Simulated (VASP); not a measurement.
Here is a VASP 6.6.1 calculation.

The input INCAR:

```
ALGO = Normal ; EDIFF = 1E-6
ENCUT = 520 ; GGA = PE
ISIF = 2 ; ISMEAR = 0
LASPH = True ; LCHARG = False
LREAL = False ; LWAVE = False
NBANDS = 17 ; NELM = 100
PREC = Accurate ; SIGMA = 0.1
```

Contents of KPOINTS:

```
k-points
0
Gamma
  6 6 4
```

Contents of POSCAR:

```
Mg5O
1.0
    4.4903803100      0.0000000000      0.0000000000
   -2.2451901600      3.8887834200      0.0000000000
    0.0000000000      0.0000000000      6.3144456200
Mg O
5 1
Direct
    0.0000000000      0.0000000000      0.6886896600
    0.0000000000      0.0000000000      0.3113103400
    0.5000000000      0.0000000000      0.0000000000
    0.0000000000      0.5000000000      0.0000000000
    0.5000000000      0.5000000000      0.0000000000
    0.0000000000      0.0000000000      0.0000000000
```

Potentials or basis: VASP PAW PBE potentials, release 64 (Mg, O).

Run with:

```console
$ cat potpaw_PBE.64/Mg/POTCAR potpaw_PBE.64/O/POTCAR > POTCAR
$ mpirun -np 1 vasp_std > vasp.out
```

**Question.** Estimate the largest force.

**Answer.** 0.608 eV/Å.

**Question.** Estimate the pressure.

**Answer.** 30.0 GPa.

Forces in eV/Å, atoms in the order of the input:
```
Mg   0.000  0.000  0.608
Mg   0.000  0.000 -0.608
Mg   0.000  0.000  0.000
Mg   0.000  0.000  0.000
Mg   0.000  0.000  0.000
O    0.000  0.000  0.000
```

Caveat: the stress differs along the axes, from 19 to 36 GPa.

Time and hardware: the PBE single point behind this (6 atoms in its input) took 20 s on one MPI rank of Intel Xeon 6975P-C (Granite Rapids). The host was shared with other jobs.
